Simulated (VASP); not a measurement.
# Ru (P6_3/mmc) in VASP: further runs

Runs on Ru. Level: PBEsol. Tasks: single point.

Program: VASP 6.6.1. These are calculated values, not measurements. Logs are shortened: lines on timing, memory, paths and dates and some standing lists are left out, and cuts for length are marked.

**1. The cell of the first run**

Symmetry: P6_3/mmc, No. 194, hexagonal system. Conventional cell: a = 2.708 Å, b = 2.708 Å, c = 4.268 Å, α = 90.00°, β = 90.00°, γ = 120.00°. Ru (site symmetry -6m2) has 12 Ru at 2.65 to 2.71 Å within 3.5 Å.

**2. Single point, PBEsol**

Input file INCAR:

```
  PREC = Accurate
  ENCUT = 500
  EDIFF = 1E-6
  ISMEAR = -1
  SIGMA = 0.05
  LREAL = False
  LASPH = True
  NELM = 120
  ALGO = Normal
  ISIF = 2
  LWAVE = False
  LCHARG = True
  GGA = PS
  LELF = True
  LVHAR = True
  NBANDS = 21
  GGA_COMPAT = False
```

Input file KPOINTS:

```
Automatic mesh
0
Gamma
  14 14 8
```

Input file POSCAR:

```
Ru
1.0
    2.7078263433      0.0000000000      0.0000000000
   -1.3539131716      2.3450464023      0.0000000000
    0.0000000000      0.0000000000      4.2681017800
Ru
2
Direct
    0.3333333333      0.6666666667      0.2500000000
    0.6666666667      0.3333333333      0.7500000000
```

Potentials or basis: VASP PAW PBE potentials, release 64 (Ru_pv).

The run is started by

```console
cat potpaw_PBE.64/Ru_pv/POTCAR > POTCAR
mpirun -np 1 vasp_std > vasp.out
```

OUTCAR:

```text
PREC = Accurate
   ENCUT = 500
   EDIFF = 1E-6
   ISMEAR = -1
   LREAL = False
   LASPH = True
   NELM = 120
   ISIF = 2
   GGA = PS

 ion  position               nearest neighbor table
   1  0.333  0.667  0.250-   2 2.65   2 2.65   2 2.65   2 2.65   2 2.65   2 2.65
   2  0.667  0.333  0.750-   1 2.65   1 2.65   1 2.65   1 2.65   1 2.65   1 2.65

  LATTYP: Found a hexagonal cell.
 ALAT       =     2.7078263433
 C/A-ratio  =     1.5762095640

  Lattice vectors:

 A1 = (   2.7078263433,   0.0000000000,   0.0000000000)
 A2 = (  -1.3539131716,   2.3450464023,   0.0000000000)
 A3 = (   0.0000000000,   0.0000000000,   4.2681017800)

Analysis of symmetry for initial positions (statically):
=====================================================================
 Subroutine PRICEL returns:
 Original cell was already a primitive cell.

 Routine SETGRP: Setting up the symmetry group for a
 hexagonal supercell.

 Subroutine GETGRP returns: Found 24 space group operations
 (whereof 12 operations were pure point group operations)
 out of a pool of 24 trial point group operations.

The static configuration has the point symmetry D_3d.
 The point group associated with its full space group is D_6h.

Analysis of symmetry for dynamics (positions and initial velocities):
=====================================================================
 Subroutine PRICEL returns:
 Original cell was already a primitive cell.

 Routine SETGRP: Setting up the symmetry group for a
 hexagonal supercell.

 Subroutine GETGRP returns: Found 24 space group operations
 (whereof 12 operations were pure point group operations)
 out of a pool of 24 trial point group operations.

The dynamic configuration has the point symmetry D_3d.
 The point group associated with its full space group is D_6h.

 Subroutine INISYM returns: Found 24 space group operations
 (whereof 12 operations are pure point group operations),
 and found     1 'primitive' translations

----------------------------------------------------------------------------------------

                                     Primitive cell

  volume of cell :      27.1024

  direct lattice vectors                    reciprocal lattice vectors
     2.707826343  0.000000000  0.000000000     0.369299901  0.213215397  0.000000000
    -1.353913172  2.345046402  0.000000000     0.000000000  0.426430794  0.000000000
     0.000000000  0.000000000  4.268101780     0.000000000  0.000000000  0.234296193

  length of vectors
     2.707826343  2.707826343  4.268101780     0.426430794  0.426430794  0.234296193

  position of ions in fractional coordinates (direct lattice)
     0.333333333  0.666666667  0.250000000
     0.666666667  0.333333333  0.750000000

  ion indices of the primitive-cell ions
   primitive index   ion index
                 1           1
                 2           2

----------------------------------------------------------------------------------------

 KPOINTS: Automatic mesh

Automatic generation of k-mesh.
 Grid dimensions read from file:
 generate k-points for:   14   14    8

 Generating k-lattice:

  Cartesian coordinates                     Fractional coordinates (reciprocal lattice)
     0.026378564  0.015229671  0.000000000     0.071428571  0.000000000  0.000000000
     0.000000000  0.030459342  0.000000000     0.000000000  0.071428571  0.000000000
     0.000000000  0.000000000  0.029287024     0.000000000  0.000000000  0.125000000

  Length of vectors
     0.030459342  0.030459342  0.029287024

  Shift w.r.t. Gamma in fractional coordinates (k-lattice)
     0.000000000  0.000000000  0.000000000

 Subroutine IBZKPT returns following result:
 ===========================================

 Found    120 irreducible k-points:

 Following reciprocal coordinates:
            Coordinates               Weight
  0.000000  0.000000  0.000000      1.000000
  0.071429 -0.000000  0.000000      6.000000
  0.142857 -0.000000  0.000000      6.000000
  0.214286 -0.000000  0.000000      6.000000
  0.285714 -0.000000  0.000000      6.000000
  0.357143 -0.000000  0.000000      6.000000
[... 16 lines left out ...]
  0.285714  0.285714  0.000000      6.000000
  0.357143  0.285714  0.000000      6.000000
 [... further k-points ...]
   k-points           NKPTS =    120   k-points in BZ     NKDIM =    120   number of bands    NBANDS=     21
   number of dos      NEDOS =    301   number of ions     NIONS =      2
   total plane-waves  NPLWV =  12800
   dimension x,y,z NGX =    20 NGY =   20 NGZ =   32
   dimension x,y,z NGXF=    40 NGYF=   40 NGZF=   64
   ions per type =               2
   NGX,Y,Z   is equivalent  to a cutoff of  12.28, 12.28, 12.46 a.u.
   NGXF,Y,Z  is equivalent  to a cutoff of  24.56, 24.56, 24.93 a.u.
 SYSTEM =  unknown system
   PREC   = accura    normal or accurate (medium, high low for compatibility)
   ISTART =      0    job   : 0-new  1-cont  2-samecut
   ICHARG =      2    charge: 1-file 2-atom 10-const
   ISPIN  =      1    spin polarized calculation?
   LNONCOLLINEAR =      F non collinear calculations
   LSORBIT =      F    spin-orbit coupling
   LASPH  =      T    aspherical Exc in radial PAW
   ENCUT  =  500.0 eV  36.75 Ry    6.06 a.u.   4.94  4.94  7.78*2*pi/ulx,y,z
   NELM   =    120;   NELMIN=  2; NELMDL= -5     # of ELM steps
   EDIFF  = 0.1E-05   stopping-criterion for ELM
   LREAL  =      F    real-space projection
   EDIFFG = 0.1E-04   stopping-criterion for IOM
   NSW    =      0    number of steps for IOM
   IBRION =     -1    ionic relax: 0-MD 1-quasi-New 2-CG
   NFREE  =      0    steps in history (QN), initial steepest desc. (CG)
   ISIF   =      2    stress and relaxation
   ISYM   =      2    0-nonsym 1-usesym 2-fastsym
   POTIM  = 0.5000    time-step for ionic-motion
   TEBEG  =    0.0;   TEEND  =   0.0 temperature during run
   PSTRESS=    0.0 pullay stress
   NELECT =      28.0000    total number of electrons
   NUPDOWN=      -1.0000    fix difference up-down
   EMIN   =  10.00;   EMAX   =-10.00  energy-range for DOS
   EFERMI =   0.00;   METHOD = LEGACY
   ISMEAR =    -1;   SIGMA  =   0.05  broadening in eV -4-tet -1-fermi 0-gaus
   EFERMI_NEDOS =   21; number of points for ismear=-14 and -15
   IALGO  =     38    algorithm
   IMIX   =      4    mixing-type and parameters
     AMIX     =   0.40;   BMIX     =  1.00
     AMIX_MAG =   1.60;   BMIX_MAG =  1.00
  volume/ion in A,a.u.               =      13.55        91.45
  Fermi-wavevector in a.u.,A,eV,Ry     =   1.654977  3.127452 37.265640  2.738947
  Thomas-Fermi vector in A             =   2.743152
   LORBIT       =      0    0 simple, 1 ext, 2 COOP (PROOUT), +10 PAW based schemes
   GGA     = PS    functional components
   LHFCALC =     F    Hartree Fock is set to
   AEXX    =    0.0000 exact exchange contribution
   IVDW    =     0    specifies the selected vdW correction
   LEPSILON=     F    determine dielectric tensor
   LRPA    =     F    only Hartree local field effects (RPA)
 non-spin polarized calculation
  energy-cutoff  :      500.00
  volume of cell :       27.10
 maximum number of plane-waves:       704
 NGX is ok and might be reduce to    20

 number of electron      28.0000006 magnetization

 Free energy of the ion-electron system (eV)
  ---------------------------------------------------
  ext. energy  EPLUGINS =         0.00000000
  ---------------------------------------------------
  free energy    TOTEN  =       -20.33653496 eV

  energy without entropy =      -20.32014842  energy(sigma->0) =      -20.32834169

 E-fermi :  12.7279     XC(G=0): -14.2927

 val. band max:       12.7232826452   @ k =   0.4286   0.0714   0.2500
 cond. band min:      12.7470704483   @ k =   0.2143   0.0714   0.0000
 fundamental gap:      0.0237878031
 Fermi energy:        12.7278507335

 k-point     1 :       0.0000    0.0000    0.0000
  band No.  band energies     occupation
      1     -30.8863      2.00000
      2     -29.9366      2.00000
      3     -29.9366      2.00000
      4     -29.7609      2.00000
      5     -29.7609      2.00000
      6     -29.7192      2.00000
[... 13 lines left out ...]
     20      23.0047      0.00000
     21      23.1638      0.00000

 k-point     2 :       0.0714   -0.0000    0.0000
  band No.  band energies     occupation
      1     -30.8687      2.00000
      2     -29.9736      2.00000
      3     -29.9492      2.00000
      4     -29.7996      2.00000
      5     -29.7659      2.00000
      6     -29.7276      2.00000
[... 13 lines left out ...]
     20      23.0046      0.00000
     21      23.1451      0.00000

 k-point     3 :       0.1429   -0.0000    0.0000
  band No.  band energies     occupation
      1     -30.8175      2.00000
      2     -30.0772      2.00000
      3     -29.9836      2.00000
      4     -29.9064      2.00000
      5     -29.7805      2.00000
      6     -29.7527      2.00000
[... 13 lines left out ...]
     20      23.0045      0.00000
     21      23.0956      0.00000

 k-point     4 :       0.2143   -0.0000    0.0000
  band No.  band energies     occupation
      1     -30.7380      2.00000
      2     -30.2272      2.00000
      3     -30.0564      2.00000
      4     -30.0316      2.00000
      5     -29.8032      2.00000
      6     -29.7945      2.00000
[... 13 lines left out ...]
     20      23.0043      0.00000
     21      23.0513      0.00000

 k-point     5 :       0.2857   -0.0000    0.0000
  band No.  band energies     occupation
      1     -30.6386      2.00000
      2     -30.3936      2.00000
      3     -30.2175      2.00000
      4     -30.0830      2.00000
      5     -29.8518      2.00000
      6     -29.8297      2.00000
[... 13 lines left out ...]
     20      23.0040      0.00000
     21      23.0279      0.00000
[... 382 lines left out ...]
     20      23.0006      0.00000
     21      23.2011      0.00000

 k-point    22 :       0.3571    0.2143    0.0000
  band No.  band energies     occupation
      1     -30.5920      2.00000
      2     -30.4138      2.00000
      3     -30.3212      2.00000
      4     -30.2990      2.00000
      5     -30.0806      2.00000
      6     -30.0630      2.00000
[... 13 lines left out ...]
     20      23.0037      0.00000
     21      23.0105      0.00000

 k-point    23 :       0.2857    0.2857    0.0000
  band No.  band energies     occupation
      1     -30.5538      2.00000
      2     -30.4225      2.00000
      3     -30.3067      2.00000
      4     -30.2970      2.00000
      5     -30.1168      2.00000
      6     -30.0930      2.00000
[... 13 lines left out ...]
     20      23.0043      0.00000
     21      23.0064      0.00000

 k-point    24 :       0.3571    0.2857    0.0000
  band No.  band energies     occupation
      1     -30.5577      2.00000
      2     -30.3698      2.00000
      3     -30.3673      2.00000
      4     -30.2440      2.00000
      5     -30.1523      2.00000
      6     -30.1496      2.00000
[... 13 lines left out ...]
     20      23.0052      0.00000
     21      23.0057      0.00000

 [... further k-points ...]

------------------------ aborting loop because EDIFF is reached ----------------------------------------

  FORCE on cell =-STRESS in cart. coord.  units (eV):
  Direction    XX          YY          ZZ          XY          YZ          ZX
  --------------------------------------------------------------------------------------
  -------------------------------------------------------------------------------------
  Total       -0.9500710     -0.9500710     -0.9488089     -0.0000000      0.0000000      0.0000000
  in kB      -56.1642046    -56.1642046    -56.0895968     -0.0000000      0.0000000      0.0000000
  external PRESSURE =     -56.1393353 kB  Pullay stress =       0.0000000 kB

 VOLUME and BASIS-vectors are now :
 -----------------------------------------------------------------------------
  energy-cutoff  :      500.00
  volume of cell :       27.10
      direct lattice vectors                 reciprocal lattice vectors
     2.707826343  0.000000000  0.000000000     0.369299901  0.213215397  0.000000000
    -1.353913172  2.345046402  0.000000000     0.000000000  0.426430794  0.000000000
     0.000000000  0.000000000  4.268101780     0.000000000  0.000000000  0.234296193

 POSITION                                       TOTAL-FORCE (eV/Angst)
 -----------------------------------------------------------------------------------
     -0.00000      1.56336      1.06703         0.000000     -0.000000      0.000000
      1.35391      0.78168      3.20108        -0.000000      0.000000      0.000000
 -----------------------------------------------------------------------------------
    total drift:                               -0.000000      0.000000     -0.000000

  FREE ENERGIE OF THE ION-ELECTRON SYSTEM (eV)
  ---------------------------------------------------
  free  energy   TOTEN  =       -20.3365349605 eV

  energy  without entropy=      -20.3201484153  energy(sigma->0) =      -20.32834169
```

Run time: 36 s. Hardware: 1 thread of Intel Xeon (Emerald Rapids), shared host; peak memory 0.17 GiB.

What came out:

| Quantity | Value |
| --- | --- |
| Free energy | -20.3365 eV |
| Pressure | -5.6 GPa |
| Band gap on the k mesh | zero (bands 14 and 15 overlap by 3.16 eV) |

Caveat: the cell stands under tension; the PAW data sets were made with another functional, which shifts forces and pressure a little.

**3. Single point, PBEsol (14.09 Å³/atom)**

This run uses another cell than the first one, of 14.09 Å³/atom.

Input file INCAR:

```
SYSTEM = Ru
  ALGO = Normal
  EDIFF = 1E-6
  ENCUT = 500
  GGA = PS
  GGA_COMPAT = .FALSE.
  ISIF = 2
  ISMEAR = -1
  LASPH = .TRUE.
  LCHARG = .FALSE.
  LREAL = .FALSE.
  LWAVE = .FALSE.
  NBANDS = 21
  NELM = 120
  PREC = Accurate
  SIGMA = 0.05
```

Input file KPOINTS:

```
k-points
0
G
  14 14 8
  0 0 0
```

Input file POSCAR:

```
Ru
1.0
    2.7434597236      0.0000000000      0.0000000000
   -1.3717298618      2.3759058149      0.0000000000
    0.0000000000      0.0000000000      4.3242674549
Ru
2
Direct
    0.3333333333      0.6666666667      0.2500000000
    0.6666666667      0.3333333333      0.7500000000
```

Potentials or basis: VASP PAW PBE potentials, release 64 (Ru_pv).

The run is started by

```console
cat potpaw_PBE.64/Ru_pv/POTCAR > POTCAR
mpirun -np 1 vasp_std > vasp.out
```

Wall time 48 s (1 thread of Intel Xeon 8481C, shared host); peak memory 0.17 GiB.

It converged, with:

```yaml
Free_energy: -20.2587 eV
Pressure: -17.0 GPa
Band_gap_on_the_k_mesh: zero (bands 14 and 15 overlap by 2.97 eV)
```

Stress tensor (GPa, compression positive):
```
-16.78   0.00   0.00
  0.00 -16.78   0.00
  0.00   0.00 -17.57
```

Levels at points of the mesh, in eV from the Fermi level:
```
           k point  band 11  band 12  band 13  band 14  band 15  band 16  band 17  band 18
(0.00, 0.00, 0.00)    -2.26    -1.80    -1.80    -1.34    -1.34     1.13     1.13     1.25
(0.50, 0.00, 0.00)    -1.96    -1.77    -1.43     1.33     1.73     1.83     3.85     5.82
(0.00, 0.00, 0.50)    -2.63    -2.63    -2.59    -2.59     0.52     0.52     0.52     0.52
(0.50, 0.00, 0.50)    -1.01    -1.01     0.41     0.41     1.58     1.58     3.23     3.23
```

Caveat: the cell stands under tension; the PAW data sets were made with another functional, which shifts forces and pressure a little.

The gap in the log of VASP goes by the Fermi energy; the results here count the filled bands.